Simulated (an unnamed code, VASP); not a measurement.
**One calculation of MoS2, two programs**

```
Mo S
1.0
     3.12336    0.00000    0.00000
    -1.56168    2.70491    0.00000
     0.00000    0.00000   13.93894
Mo S
2 4
Direct
  0.33333 0.66667 0.25000
  0.66667 0.33333 0.75000
  0.33333 0.66667 0.62599
  0.66667 0.33333 0.12599
  0.33333 0.66667 0.87401
  0.66667 0.33333 0.37401
```

Alike in both runs: task single point; functional PBEsol; k mesh 12 × 12 × 4; no spin polarisation.

|  | VASP | unnamed code |
| --- | --- | --- |
| version | VASP 6.6.1 | unnamed code |
| potentials or method | VASP PAW PBE potentials, release 64 (Mo_sv, S) | scalar-relativistic, plane waves, PAW |
| plane-wave cutoff (eV) | 520 | 420 |
| occupations | methfessel-paxton of order 1, width 0.142 eV | cold, width 0.2 eV |
| valence electrons in the cell | 52 | 52 |

```tsv
	VASP	unnamed code	unnamed code less VASP
gap on the k mesh at the Fermi level (eV)	0.98	0.98	-0.002
least direct gap on the mesh (eV)	1.71	1.70	-0.005
pressure (GPa)	-12.1	-12.1	-0.01
traceless stress, the component that is largest in VASP (GPa)	-12.36	-12.34	+0.024
rms of the force components (eV/Å)	1.189	1.190	+0.0014
```

VASP's potentials were made for PBE, not for PBEsol. Atom by atom the forces differ by 0.001 eV/Å (rms over components).

How long it took:

|  | VASP | unnamed code |
| --- | --- | --- |
| wall time | not given | 4.8 s |
| run on | 1 core | 2 threads |
| processor | Intel Xeon 8259CL | AMD EPYC 7R43 (Zen 3) |
| launch command | `mpirun -np 1 vasp_std > vasp.out` | `dft run input.yaml --threads 2 --pin off --max-ram 4096MiB --backend cpu --events-out ev --progress --plain --runs-dir out` |

Each time is that of a single run on a host shared with other jobs, which can slow it. A run may also have computed things that aren't shown. The unnamed code was a development build.
